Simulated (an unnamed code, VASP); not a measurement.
**ZnS: VASP beside the unnamed code**

INCAR

```
SYSTEM = ZnS
PREC = Accurate ; ENCUT = 520
EDIFF = 1E-6 ; ISMEAR = 0
SIGMA = 0.01 ; LREAL = .False.
LASPH = .True. ; NELM = 150
ALGO = Normal ; ISIF = 2
LWAVE = .False. ; LCHARG = .False.
LDAU = .True. ; LDAUTYPE = 2
LDAUL = 2 -1 ; LDAUU = 6 0
LDAUJ = 0 0 ; LDAUPRINT = 1
GGA = CA ; NBANDS = 36
```

KPOINTS

```
Automatic mesh
0
Gamma
  6 6 6
  0 0 0
```

File POSCAR:

```
ZnS
1.0
    1.9030712000      1.0987386700      9.3519478300
   -1.9030712000      1.0987386700      9.3519478300
    0.0000000000     -2.1974773400      9.3519478300
Zn S
3 3
Direct
    0.9999711404      0.9999711404      0.9999711404
    0.2222694100      0.2222694100      0.2222694100
    0.4446134401      0.4446134401      0.4446134401
    0.0832671700      0.0832671700      0.0832671700
    0.5278423001      0.5278423001      0.5278423001
    0.3053625400      0.3053625400      0.3053625400
```

Input for the unnamed code:

```yaml
crystal:
  lattice:
    - [1.9030712, 1.09873867, 9.35194783]
    - [-1.9030712, 1.09873867, 9.35194783]
    - [0.0, -2.19747734, 9.35194783]
  atoms:
    - { symbol: Zn, position: [0.9999711404149981, 0.9999711404149981, 0.9999711404149981] }
    - { symbol: Zn, position: [0.22226941001516115, 0.22226941001516115, 0.22226941001516115] }
    - { symbol: Zn, position: [0.4446134401357826, 0.4446134401357826, 0.4446134401357826] }
    - { symbol: S, position: [0.08326717002226904, 0.08326717002226904, 0.08326717002226904] }
    - { symbol: S, position: [0.5278423001353861, 0.5278423001353861, 0.5278423001353861] }
    - { symbol: S, position: [0.3053625400018226, 0.3053625400018226, 0.3053625400018226] }
basis:
  ecutwfc: 450.0
kpoints:
  mp_grid:
    grid: [6, 6, 6]
hamiltonian:
  xc: lda
  hubbard:
    - { species: Zn, l: d, u_eff: 6.0 }
scf:
  occupations:
    method: fixed
output:
  eigenvalues: true
```

Alike in both runs: task single point; functional LDA; k mesh 6 × 6 × 6; no spin polarisation; Hubbard terms Zn d U = 6.0 eV.

|  | VASP | unnamed code |
| --- | --- | --- |
| version | VASP 6.6.1 | unnamed code |
| potentials or method | VASP PAW LDA potentials, release 64 (Zn, S), cutoff 520 eV | plane waves, PAW |
| occupations | gaussian, width 0.01 eV | fixed |
| valence electrons in the cell | 54 | 54 |

|  | VASP | unnamed code | unnamed code less VASP |
| --- | --- | --- | --- |
| gap on the k mesh at the Fermi level (eV) | 2.34 | 2.13 | -0.210 |

LDA's correlation is that of Perdew and Zunger in VASP and of Perdew and Wang (1992) in the unnamed code. The programs project onto different local orbitals, so the same U acts differently, and such runs can settle in different states.
